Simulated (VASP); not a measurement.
Wanted: the native input for a VASP 6.6.1 run.

* Task: single point
* Functional: PBE
* Potentials or basis: VASP PAW PBE potentials, release 64 (Zn, Cd, Se, S)
* Cutoff: 500 eV
* k mesh: 4 × 4 × 2
* Occupations: gaussian, width 0.15 eV
* Spin: no spin polarisation
* Dipole correction: no
* Further INCAR settings: ALGO = Normal; EDIFF = 1e-06; NBANDS = 36

The structure of Zn2CdSeS2 lies in POSCAR:

```
Zn2CdSeS2
1.0
    4.0089674606      0.0000000000      0.0000000000
   -2.0044837303      3.4718676638      0.0000000000
    0.0000000000      0.0000000000      9.9237688450
Zn Cd Se S
2 1 1 2
Direct
    0.3333333333      0.6666666667      0.3414538323
    0.6666666667      0.3333333333      0.6484535255
    0.0000000000      0.0000000000      0.0150266604
    0.6666666667      0.3333333333      0.8960882880
    0.0000000000      0.0000000000      0.2705890220
    0.3333333333      0.6666666667      0.5783886719
```

These files were run (other wordings do the same):

INCAR

```
PREC     = Accurate       # precision mode
ENCUT    = 500            # plane-wave cutoff, eV
EDIFF    = 1E-6           # SCF threshold, eV
ISMEAR   = 0              # smearing method
SIGMA    = 0.15           # smearing width, eV
LREAL    = False          # projectors in reciprocal space
LASPH    = True           # aspherical terms in the spheres
NELM     = 120            # most SCF steps
ALGO     = Normal         # electronic algorithm
ISIF     = 2              # what is computed and relaxed
LWAVE    = False          # write WAVECAR
LCHARG   = True           # write CHGCAR
GGA      = PE             # functional
LELF     = True           # ELF
LVHAR    = True         
NBANDS   = 36             # bands
GGA_COMPAT= False
```

KPOINTS

```
regular mesh
0
Gamma
  4 4 2
```

Potentials or basis: VASP PAW PBE potentials, release 64 (Zn, Cd, Se, S).

Launch:

```console
$ cat potpaw_PBE.64/Zn/POTCAR potpaw_PBE.64/Cd/POTCAR potpaw_PBE.64/Se/POTCAR potpaw_PBE.64/S/POTCAR > POTCAR
$ mpirun -np 1 vasp_std > vasp.out
```

Results of the run:

```yaml
Pressure: 0.6 GPa
Largest_force: 0.028 eV/Å
Band_gap_on_the_k_mesh: 0.67 eV
```

Caveat: the k points lie up to 0.45 Å⁻¹ apart; semilocal functionals underestimate gaps, and a narrow one can read as zero.

Wall time 68 s on 1 thread of Intel Xeon 8481C, on a shared host, peak memory 0.25 GiB.
